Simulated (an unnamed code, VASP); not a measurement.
**Tl: VASP beside the unnamed code**

The input POSCAR:

```
Tl
1.0
   -1.9559951735      1.9559951735      1.9559951735
    1.9559951735     -1.9559951735      1.9559951735
    1.9559951735      1.9559951735     -1.9559951735
Tl
1
Direct
    0.0000000000      0.0000000000      0.0000000000
```

Contents of INCAR.step1:

```
SYSTEM = Tl
PREC = Accurate
ENCUT = 600
ISMEAR = -1
SIGMA = 0.05
LREAL = .FALSE.
LASPH = .TRUE.
NELM = 60
GGA = PE
ALGO = Normal
EDIFF = 1E-4
LWAVE = .TRUE.
LCHARG = .FALSE.
```

The input INCAR.step2:

```
SYSTEM = Tl
PREC = Accurate
ENCUT = 600
EDIFF = 1E-6
ISMEAR = -1
SIGMA = 0.05
LREAL = .FALSE.
LASPH = .TRUE.
NELM = 60
ALGO = Normal
ISIF = 3
LWAVE = .FALSE.
LCHARG = .FALSE.
METAGGA = R2SCAN
LMIXTAU = .TRUE.
IBRION = 2
NSW = 60
EDIFFG = -0.01
ISTART = 1
```

The input KPOINTS:

```
Automatic mesh
0
G
  10 10 10
  0 0 0
```

Contents of input.yaml:

```yaml
crystal:
  lattice:
    - [-1.9559951735, 1.9559951735, 1.9559951735]
    - [1.9559951735, -1.9559951735, 1.9559951735]
    - [1.9559951735, 1.9559951735, -1.9559951735]
  atoms:
    - { symbol: Tl, position: [0.0, 0.0, 0.0] }
hamiltonian:
  xc: r2scan
  pseudopotentials: { kind: paw }
kpoints:
  mp_grid: { grid: [10, 10, 10] }
scf:
  occupations: { method: fermi_dirac, width: 0.05 }
output:
  forces: true
  stress: true
  eigenvalues: true
relax:
  f_tol: 0.01
  max_steps: 40
  cell: { stress_tol: 0.05 }
```

Alike in both runs: task relaxation of cell and atoms; functional r2SCAN; k mesh 10 × 10 × 10; occupations fermi-dirac, width 0.05 eV; no spin polarisation.

|  | VASP | unnamed code |
| --- | --- | --- |
| version | VASP 6.6.1 | unnamed code |
| potentials or method | VASP PAW PBE potentials, release 64 (Tl_d) | unnamed-code PAW |
| plane-wave cutoff (eV) | 600 | 500 |
| valence electrons in the cell | 13 | 13 |

```csv
,VASP,unnamed code,unnamed code less VASP
"gap on the k mesh at the Fermi level, each at its own relaxed structure (eV)",none,none,-
relaxed volume (Å³/atom),30.01,29.98,-0.024
relaxed length of the cell vector where the two differ most in proportion (Å),3.391,3.390,-0.0009
```

VASP's potentials were made for PBE, not for r2SCAN. A gap of «none» marks a metal or a gap that the smearing closes.

Spin-orbit coupling is off throughout. Noted on the unnamed code's run: the plane-wave basis is chosen anew once the cell has moved, so the energies of steps on either side of that aren't comparable.

How long it took:

|  | VASP | unnamed code |
| --- | --- | --- |
| wall time | not given | 3.9 s |
| run on | 1 core | 2 threads |
| processor | Intel Xeon 6975P-C (Granite Rapids) | Intel Xeon Platinum 8488C (Sapphire Rapids) |
| launch command | `mpirun -np 1 vasp_std > vasp.out` | `dft run input.yaml --threads 2 --pin off --max-ram 5632MiB --backend cpu --events-out ev --progress --plain --runs-dir out` |

Each time is that of a single run on a host shared with other jobs, which can slow it. The unnamed code's time covers its whole relaxation, of 3 steps. The unnamed code was a development build. These times show the scale of the cost.
